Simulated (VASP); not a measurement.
Here is a VASP 6.6.1 calculation.

POSCAR

```
BN
1.0
    1.2501241101      0.7217594915      3.2533304057
   -1.2501241101      0.7217594915      3.2533304057
    0.0000000000     -1.4435189830      3.2533304057
B N
1 1
Direct
    0.9996880830      0.9996880830      0.9996880830
    0.3327449170      0.3327449170      0.3327449170
```

File INCAR.step1:

```
ALGO = Normal
EDIFF = 1E-4
ENCUT = 520
GGA = PE
ISMEAR = 0
LASPH = T
LCHARG = F
LREAL = F
LWAVE = T
NBANDS = 11
NELM = 100
PREC = Accurate
SIGMA = 0.01
```

INCAR.step2

```
ALGO = Normal
EDIFF = 1E-7
ENCUT = 520
ISIF = 2
ISMEAR = 0
ISTART = 1
LASPH = T
LCHARG = F
LMIXTAU = T
LREAL = F
LWAVE = F
METAGGA = R2SCAN
NBANDS = 11
NELM = 100
PREC = Accurate
SIGMA = 0.01
```

File KPOINTS:

```
k-points
0
Gamma
  12 12 12
```

Potentials or basis: VASP PAW PBE potentials, release 64 (B, N).

Command:

```console
$ cat potpaw_PBE.64/B/POTCAR potpaw_PBE.64/N/POTCAR > POTCAR
$ cp INCAR.step1 INCAR
$ mpirun -np 1 vasp_std > vasp.out
$ cp INCAR.step2 INCAR
$ mpirun -np 1 vasp_std > vasp.out
```

Task: Predict the band gap on the k mesh.

Result: 4.76 eV (least direct gap 5.41 eV).

Task: What does it give for the pressure?

Result: 1.1 GPa.

Stress tensor (GPa, compression positive):
```
0.92 0.00 0.00
0.00 0.92 0.00
0.00 0.00 1.32
```

Caveat: the PAW data sets were made with another functional, which shifts forces and pressure a little. A k mesh can miss the band edges.

The r2SCAN single point behind this (2 atoms in its input) took 1.9 min on one MPI rank of Intel Xeon 6975P-C (Granite Rapids). The host was shared with other jobs.
